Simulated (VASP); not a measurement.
# InSe (P-6m2) in VASP: settings compared

InSe is run at these levels: PBE, BLYP; tasks: single point.

Everything below comes from runs of VASP 6.6.1. Logs are shortened: lines on timing, memory, paths and dates and some standing lists are left out, and cuts for length are marked.

### 1 The cell of the first run

It takes space group P-6m2 (No. 187, hexagonal). Conventional cell: a = 4.047 Å, b = 4.047 Å, c = 18.774 Å, α = 90.00°, β = 90.00°, γ = 120.00°. Within 3.5 Å of In (site symmetry 3m) lie 3 Se at 2.68 Å and 1 In at 2.91 Å. In (site symmetry 3m) has 3 Se at 2.68 Å and 1 In at 2.91 Å within 3.5 Å. Within 3.5 Å of Se (site symmetry 3m) lie 3 In at 2.68 Å. Se (site symmetry 3m) has 3 In at 2.68 Å within 3.5 Å.

### 2 Single point, PBE

Contents of INCAR:

```
ALGO = Normal
EDIFF = 1E-6
ENCUT = 520
GGA = PE
ISIF = 2
ISMEAR = -1
LASPH = T
LCHARG = F
LREAL = F
LWAVE = F
NBANDS = 48
NELM = 100
PREC = Accurate
SIGMA = 0.05
```

Contents of KPOINTS:

```
k-points
0
Gamma
  6 6 2
```

Contents of POSCAR:

```
InSe
1.0
    4.0473293151      0.0000000000      0.0000000000
   -2.0236646576      3.5050900044      0.0000000000
    0.0000000000      0.0000000000     18.7741475064
In Se
4 4
Direct
    0.3333333333      0.6666666667      0.0773904900
    0.3333333333      0.6666666667      0.9226095100
    0.0000000000      0.0000000000      0.4226063200
    0.0000000000      0.0000000000      0.5773936800
    0.3333333333      0.6666666667      0.3529842800
    0.3333333333      0.6666666667      0.6470157200
    0.6666666667      0.3333333333      0.1469999300
    0.6666666667      0.3333333333      0.8530000700
```

Potentials or basis: VASP PAW PBE potentials, release 64 (In_d, Se).

Started as:

```
cat potpaw_PBE.64/In_d/POTCAR potpaw_PBE.64/Se/POTCAR > POTCAR
mpirun -np 1 vasp_std > vasp.out
```

OUTCAR:

```text
EDIFF = 1E-6
   ENCUT = 520
   GGA = PE
   ISIF = 2
   ISMEAR = -1
   LASPH = T
   LREAL = F
   NELM = 100
   PREC = Accurate

 ion  position               nearest neighbor table
   1  0.333  0.667  0.077-   7 2.68   7 2.68   7 2.68   2 2.91
   2  0.333  0.667  0.923-   8 2.68   8 2.68   8 2.68   1 2.91
   3  0.000  0.000  0.423-   5 2.68   5 2.68   5 2.68   4 2.91
   4  0.000  0.000  0.577-   6 2.68   6 2.68   6 2.68   3 2.91
   5  0.333  0.667  0.353-   3 2.68   3 2.68   3 2.68
   6  0.333  0.667  0.647-   4 2.68   4 2.68   4 2.68
   7  0.667  0.333  0.147-   1 2.68   1 2.68   1 2.68
   8  0.667  0.333  0.853-   2 2.68   2 2.68   2 2.68

  LATTYP: Found a hexagonal cell.
 ALAT       =     4.0473293151
 C/A-ratio  =     4.6386508348

  Lattice vectors:

 A1 = (   4.0473293151,   0.0000000000,   0.0000000000)
 A2 = (  -2.0236646576,   3.5050900044,   0.0000000000)
 A3 = (   0.0000000000,   0.0000000000,  18.7741475064)

Analysis of symmetry for initial positions (statically):
=====================================================================
 Subroutine PRICEL returns:
 Original cell was already a primitive cell.

 Routine SETGRP: Setting up the symmetry group for a
 hexagonal supercell.

 Subroutine GETGRP returns: Found 12 space group operations
 (whereof 12 operations were pure point group operations)
 out of a pool of 24 trial point group operations.

The static configuration has the point symmetry D_3h.

Analysis of symmetry for dynamics (positions and initial velocities):
=====================================================================
 Subroutine PRICEL returns:
 Original cell was already a primitive cell.

 Routine SETGRP: Setting up the symmetry group for a
 hexagonal supercell.

 Subroutine GETGRP returns: Found 12 space group operations
 (whereof 12 operations were pure point group operations)
 out of a pool of 24 trial point group operations.

The dynamic configuration has the point symmetry D_3h.

 Subroutine INISYM returns: Found 12 space group operations
 (whereof 12 operations are pure point group operations),
 and found     1 'primitive' translations

----------------------------------------------------------------------------------------

                                     Primitive cell

  volume of cell :     266.3348

  direct lattice vectors                    reciprocal lattice vectors
     4.047329315  0.000000000  0.000000000     0.247076510  0.142649689  0.000000000
    -2.023664658  3.505090004  0.000000000     0.000000000  0.285299379  0.000000000
     0.000000000  0.000000000 18.774147506     0.000000000  0.000000000  0.053264735

  length of vectors
     4.047329315  4.047329315 18.774147506     0.285299379  0.285299379  0.053264735

  position of ions in fractional coordinates (direct lattice)
     0.333333333  0.666666667  0.077390490
     0.333333333  0.666666667  0.922609510
     0.000000000  0.000000000  0.422606320
     0.000000000  0.000000000  0.577393680
     0.333333333  0.666666667  0.352984280
     0.333333333  0.666666667  0.647015720
     0.666666667  0.333333333  0.146999930
     0.666666667  0.333333333  0.853000070

  ion indices of the primitive-cell ions
   primitive index   ion index
                 1           1
                 2           2
                 3           3
                 4           4
                 5           5
                 6           6
                 7           7
                 8           8

----------------------------------------------------------------------------------------

 KPOINTS: k-points

Automatic generation of k-mesh.
 Grid dimensions read from file:
 generate k-points for:    6    6    2

 Generating k-lattice:

  Cartesian coordinates                     Fractional coordinates (reciprocal lattice)
     0.041179418  0.023774948  0.000000000     0.166666667 -0.000000000  0.000000000
     0.000000000  0.047549896  0.000000000     0.000000000  0.166666667  0.000000000
     0.000000000  0.000000000  0.026632368     0.000000000  0.000000000  0.500000000

  Length of vectors
     0.047549896  0.047549896  0.026632368

  Shift w.r.t. Gamma in fractional coordinates (k-lattice)
     0.000000000  0.000000000  0.000000000

 Subroutine IBZKPT returns following result:
 ===========================================

 Found     14 irreducible k-points:

 Following reciprocal coordinates:
            Coordinates               Weight
  0.000000  0.000000  0.000000      1.000000
  0.166667  0.000000  0.000000      6.000000
  0.333333  0.000000  0.000000      6.000000
  0.500000  0.000000  0.000000      3.000000
  0.166667  0.166667  0.000000      6.000000
  0.333333  0.166667  0.000000     12.000000
  0.333333  0.333333  0.000000      2.000000
  0.000000  0.000000  0.500000      1.000000
  0.166667  0.000000  0.500000      6.000000
  0.333333  0.000000  0.500000      6.000000
  0.500000  0.000000  0.500000      3.000000
  0.166667  0.166667  0.500000      6.000000
  0.333333  0.166667  0.500000     12.000000
  0.333333  0.333333  0.500000      2.000000
   k-points           NKPTS =     14   k-points in BZ     NKDIM =     14   number of bands    NBANDS=     48
   number of dos      NEDOS =    301   number of ions     NIONS =      8
   total plane-waves  NPLWV = 126000
   dimension x,y,z NGX =    30 NGY =   30 NGZ =  140
   dimension x,y,z NGXF=    60 NGYF=   60 NGZF=  280
   ions per type =               4   4
   NGX,Y,Z   is equivalent  to a cutoff of  12.32, 12.32, 12.40 a.u.
   NGXF,Y,Z  is equivalent  to a cutoff of  24.65, 24.65, 24.79 a.u.
 SYSTEM =  unknown system
   PREC   = accura    normal or accurate (medium, high low for compatibility)
   ISTART =      0    job   : 0-new  1-cont  2-samecut
   ICHARG =      2    charge: 1-file 2-atom 10-const
   ISPIN  =      1    spin polarized calculation?
   LNONCOLLINEAR =      F non collinear calculations
   LSORBIT =      F    spin-orbit coupling
   LASPH  =      T    aspherical Exc in radial PAW
   ENCUT  =  520.0 eV  38.22 Ry    6.18 a.u.   7.53  7.53 34.91*2*pi/ulx,y,z
   NELM   =    100;   NELMIN=  2; NELMDL= -5     # of ELM steps
   EDIFF  = 0.1E-05   stopping-criterion for ELM
   LREAL  =      F    real-space projection
   EDIFFG = 0.1E-04   stopping-criterion for IOM
   NSW    =      0    number of steps for IOM
   IBRION =     -1    ionic relax: 0-MD 1-quasi-New 2-CG
   NFREE  =      0    steps in history (QN), initial steepest desc. (CG)
   ISIF   =      2    stress and relaxation
   ISYM   =      2    0-nonsym 1-usesym 2-fastsym
   POTIM  = 0.5000    time-step for ionic-motion
   TEBEG  =    0.0;   TEEND  =   0.0 temperature during run
   PSTRESS=    0.0 pullay stress
   NELECT =      76.0000    total number of electrons
   NUPDOWN=      -1.0000    fix difference up-down
   EMIN   =  10.00;   EMAX   =-10.00  energy-range for DOS
   EFERMI =   0.00;   METHOD = LEGACY
   ISMEAR =    -1;   SIGMA  =   0.05  broadening in eV -4-tet -1-fermi 0-gaus
   EFERMI_NEDOS =   21; number of points for ismear=-14 and -15
   IALGO  =     38    algorithm
   IMIX   =      4    mixing-type and parameters
     AMIX     =   0.40;   BMIX     =  1.00
     AMIX_MAG =   1.60;   BMIX_MAG =  1.00
  volume/ion in A,a.u.               =      33.29       224.66
  Fermi-wavevector in a.u.,A,eV,Ry     =   1.077796  2.036740 15.805140  1.161645
  Thomas-Fermi vector in A             =   2.213718
   LORBIT       =      0    0 simple, 1 ext, 2 COOP (PROOUT), +10 PAW based schemes
   GGA     = PE    functional components
   LHFCALC =     F    Hartree Fock is set to
   AEXX    =    0.0000 exact exchange contribution
   IVDW    =     0    specifies the selected vdW correction
   LEPSILON=     F    determine dielectric tensor
   LRPA    =     F    only Hartree local field effects (RPA)
 non-spin polarized calculation
  energy-cutoff  :      520.00
  volume of cell :      266.33
 maximum number of plane-waves:      7225
   NGX = 15   NGY = 15   NGZ = 69

 number of electron      76.0000002 magnetization

 Free energy of the ion-electron system (eV)
  ---------------------------------------------------
  ext. energy  EPLUGINS =         0.00000000
  ---------------------------------------------------
  free energy    TOTEN  =       -28.39518018 eV

  energy without entropy =      -28.39517245  energy(sigma->0) =      -28.39517632

 E-fermi :   2.9915     XC(G=0):  -8.2308

 val. band max:        2.5390690733   @ k =   0.0000   0.0000   0.0000
 cond. band min:       3.4013353645   @ k =   0.0000   0.0000   0.0000
 fundamental gap:      0.8622662912
 Fermi energy:         2.9914698335

 k-point     1 :       0.0000    0.0000    0.0000
  band No.  band energies     occupation
      1     -11.7054      2.00000
      2     -11.7040      2.00000
      3     -11.5798      2.00000
      4     -11.5798      2.00000
      5     -11.5784      2.00000
      6     -11.5784      2.00000
[... 40 lines left out ...]
     47       8.0948      0.00000
     48       8.1524      0.00000

 k-point     2 :       0.1667    0.0000    0.0000
  band No.  band energies     occupation
      1     -11.7196      2.00000
      2     -11.7182      2.00000
      3     -11.6375      2.00000
      4     -11.6358      2.00000
      5     -11.6101      2.00000
      6     -11.6079      2.00000
[... 40 lines left out ...]
     47       7.5327      0.00000
     48       7.5410      0.00000

 k-point     3 :       0.3333    0.0000    0.0000
  band No.  band energies     occupation
      1     -11.8114      2.00000
      2     -11.8092      2.00000
      3     -11.7337      2.00000
      4     -11.7313      2.00000
      5     -11.6530      2.00000
      6     -11.6516      2.00000
[... 40 lines left out ...]
     47       7.5239      0.00000
     48       7.6247      0.00000

 k-point     4 :       0.5000    0.0000    0.0000
  band No.  band energies     occupation
      1     -11.8586      2.00000
      2     -11.8568      2.00000
      3     -11.7830      2.00000
      4     -11.7812      2.00000
      5     -11.6488      2.00000
      6     -11.6474      2.00000
[... 448 lines left out ...]
     47       7.4883      0.00000
     48       7.4962      0.00000

 k-point    13 :       0.3333    0.1667    0.5000
  band No.  band energies     occupation
      1     -11.8475      2.00000
      2     -11.8463      2.00000
      3     -11.7750      2.00000
      4     -11.7737      2.00000
      5     -11.6489      2.00000
      6     -11.6475      2.00000
[... 40 lines left out ...]
     47       7.4749      0.00000
     48       7.4815      0.00000

 k-point    14 :       0.3333    0.3333    0.5000
  band No.  band energies     occupation
      1     -11.8588      2.00000
      2     -11.8575      2.00000
      3     -11.7902      2.00000
      4     -11.7890      2.00000
      5     -11.6459      2.00000
      6     -11.6445      2.00000
[... 40 lines left out ...]
     47       8.4565      0.00000
     48       8.4749      0.00000

------------------------ aborting loop because EDIFF is reached ----------------------------------------

  FORCE on cell =-STRESS in cart. coord.  units (eV):
  Direction    XX          YY          ZZ          XY          YZ          ZX
  --------------------------------------------------------------------------------------
  -------------------------------------------------------------------------------------
  Total        0.9545728      0.9545728     -2.3459732     -0.0000000      0.0000000      0.0000000
  in kB        5.7423767      5.7423767    -14.1125562     -0.0000000      0.0000000      0.0000000
  external PRESSURE =      -0.8759343 kB  Pullay stress =       0.0000000 kB

 VOLUME and BASIS-vectors are now :
 -----------------------------------------------------------------------------
  energy-cutoff  :      520.00
  volume of cell :      266.33
      direct lattice vectors                 reciprocal lattice vectors
     4.047329315  0.000000000  0.000000000     0.247076510  0.142649689  0.000000000
    -2.023664658  3.505090004  0.000000000     0.000000000  0.285299379  0.000000000
     0.000000000  0.000000000 18.774147506     0.000000000  0.000000000  0.053264735

 POSITION                                       TOTAL-FORCE (eV/Angst)
 -----------------------------------------------------------------------------------
     -0.00000      2.33673      1.45294        -0.000000      0.000000     -0.265747
     -0.00000      2.33673     17.32121        -0.000000     -0.000000      0.265747
      0.00000      0.00000      7.93407        -0.000000      0.000000      0.264172
      0.00000      0.00000     10.84007         0.000000      0.000000     -0.264172
     -0.00000      2.33673      6.62698        -0.000000     -0.000000      0.074944
     -0.00000      2.33673     12.14717         0.000000     -0.000000     -0.074944
      2.02366      1.16836      2.75980         0.000000      0.000000     -0.073694
      2.02366      1.16836     16.01435         0.000000     -0.000000      0.073694
 -----------------------------------------------------------------------------------
    total drift:                               -0.000000      0.000000     -0.000000

  FREE ENERGIE OF THE ION-ELECTRON SYSTEM (eV)
  ---------------------------------------------------
  free  energy   TOTEN  =       -28.3951801785 eV

  energy  without entropy=      -28.3951724541  energy(sigma->0) =      -28.39517632
```

Run time: 3.1 min. Hardware: 1 thread of Intel Xeon Platinum 8488C (Sapphire Rapids), shared host; peak memory 0.41 GiB.

What came out:

| Property | Result |
| --- | --- |
| Free energy | -28.3952 eV |
| Pressure | -0.1 GPa |
| Largest force | 0.266 eV/Å |
| Band gap on the k mesh | 0.86 eV |

Forces in eV/Å, atoms in the order of the input:
```
In   0.000  0.000 -0.266
In   0.000  0.000  0.266
In   0.000  0.000  0.264
In   0.000  0.000 -0.264
Se   0.000  0.000  0.075
Se   0.000  0.000 -0.075
Se   0.000  0.000 -0.074
Se   0.000  0.000  0.074
```

Caveat: spin-orbit coupling is left out, which moves the levels of the heavy elements; this functional lacks dispersion, which binds layers or chains, so the pressure and a relaxed spacing across them are unreliable.

### 3 Single point, BLYP

This run uses another cell than the first one, of 32.01 Å³/atom.

Contents of INCAR:

```
PREC = Accurate
ENCUT = 520
EDIFF = 1E-7
ISMEAR = -1
SIGMA = 0.05
LREAL = False
LASPH = True
NELM = 100
ALGO = Normal
ISIF = 2
LWAVE = False
LCHARG = True
GGA = B5
ALDAX = 1.0
AGGAX = 1.0
AGGAC = 1.0
ALDAC = 0.0
LELF = True
LVHAR = True
NBANDS = 48
```

Contents of KPOINTS:

```
Automatic mesh
0
Gamma
  8 8 2
```

POSCAR, as its differences from that of step 2:

```diff
@@ -4,3 +4,3 @@
    -2.0236646576      3.5050900044      0.0000000000
-    0.0000000000      0.0000000000     18.7741475064
+    0.0000000000      0.0000000000     18.0520649100
 In Se
```

Potentials or basis: VASP PAW PBE potentials, release 64 (In_d, Se).

Started as:

```
cat potpaw_PBE.64/In_d/POTCAR potpaw_PBE.64/Se/POTCAR > POTCAR
mpirun -np 1 vasp_std > vasp.out
```

Wall time 3.6 min (1 thread of Intel Xeon 6975P-C (Granite Rapids), shared host); peak memory 0.44 GiB.

Results (log left out):

| Quantity | Value |
| --- | --- |
| Free energy | -24.0264 eV |
| Pressure | 4.0 GPa |
| Largest force | 0.473 eV/Å |
| Band gap on the k mesh | 0.67 eV |

Forces in eV/Å, atoms in the order of the input:
```
In   0.000  0.000 -0.164
In   0.000  0.000  0.164
In   0.000  0.000  0.162
In   0.000  0.000 -0.162
Se   0.000  0.000 -0.471
Se   0.000  0.000  0.471
Se   0.000  0.000  0.473
Se   0.000  0.000 -0.473
```

Stress tensor (GPa, compression positive):
```
4.42 0.00 0.00
0.00 4.42 0.00
0.00 0.00 3.26
```

Levels at points of the mesh, in eV from the valence-band top:
```csv
k point,band 36,band 37,band 38,band 39,band 40,band 41
"(0.00, 0.00, 0.00)",-0.93,-0.93,0.00,0.67,1.46,2.29
"(0.50, 0.00, 0.00)",-1.84,-1.44,-1.31,1.66,1.80,1.88
"(0.00, 0.00, 0.50)",-0.95,-0.56,-0.55,1.14,1.16,2.31
"(0.50, 0.00, 0.50)",-1.87,-1.38,-1.33,1.62,1.69,1.97
```

Caveat: the cell stands under pressure; the PAW data sets were made with another functional, which shifts forces and pressure a little; spin-orbit coupling is left out, which moves the levels of the heavy elements; this functional lacks dispersion, which binds layers or chains, so the pressure and a relaxed spacing across them are unreliable.
